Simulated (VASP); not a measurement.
CoC (CsCl type): single point with PBEsol

CoC (CsCl type):

```
Co C
1.0
     2.46053    0.00000    0.00000
     0.00000    2.46053    0.00000
     0.00000    0.00000    2.46053
Co C
1 1
Cartesian
  0.0000 0.0000 0.0000
  1.2303 1.2303 1.2303
```

| Item | Value |
| --- | --- |
| Program | VASP 6.6.1 |
| Task | single point |
| Functional | PBEsol |
| Potentials or basis | VASP PAW PBE potentials, release 64 (Co, C) |
| Cutoff | 600 eV |
| k mesh | 14 × 14 × 14 |
| Occupations | fermi-dirac, width 0.05 eV |
| Spin | collinear spin, ferromagnetic start |
| Starting moments | [1.7, 0.0] μB |

```json
{
  "Pressure": "-0.2 GPa",
  "Net moment": "0.78 μB per cell",
  "Site moments": "Co +0.71; C +0.05 μB",
  "Valence electrons inside the program's atomic spheres": "Co 8.64; C 2.23"
}
```

Levels at points of the mesh, in eV from the Fermi level:
Spin up:
```tsv
k point	band 5	band 6	band 7	band 8	band 9	band 10
(0.00, 0.00, 0.00)	-1.41	-1.41	0.68	0.68	0.68	11.18
(0.50, 0.00, 0.00)	-3.73	-1.27	-0.43	4.56	4.56	13.42
(0.50, 0.50, 0.00)	-2.35	-2.35	-0.78	0.58	2.98	6.45
(0.50, 0.50, 0.50)	-0.73	-0.73	3.22	3.22	3.22	6.35
```
Spin down:
| k point | band 2 | band 3 | band 4 | band 5 | band 6 | band 7 | band 8 | band 9 | band 10 | band 11 |
| --- | --- | --- | --- | --- | --- | --- | --- | --- | --- | --- |
| (0.00, 0.00, 0.00) | -3.99 | -3.99 | -0.84 | -0.84 | -0.84 | 0.80 | 0.80 | 0.80 | 11.38 | 15.60 |
| (0.50, 0.00, 0.00) | -9.66 | -3.32 | -3.32 | -3.30 | -0.70 | 0.59 | 4.84 | 4.84 | 13.57 | 14.87 |
| (0.50, 0.50, 0.00) | -5.97 | -5.97 | -3.44 | -1.82 | -1.82 | 0.34 | 1.08 | 3.10 | 6.90 | 16.96 |
| (0.50, 0.50, 0.50) | -7.52 | -7.52 | -6.30 | 0.40 | 0.40 | 3.65 | 3.65 | 3.65 | 6.46 | 6.46 |

Run time: 55 s on 1 thread of Intel(R) Xeon(R) Processor (Emerald Rapids), on a shared host, peak memory 0.18 GiB.

Caveat: the PAW data sets were made with another functional, which shifts forces and pressure a little.
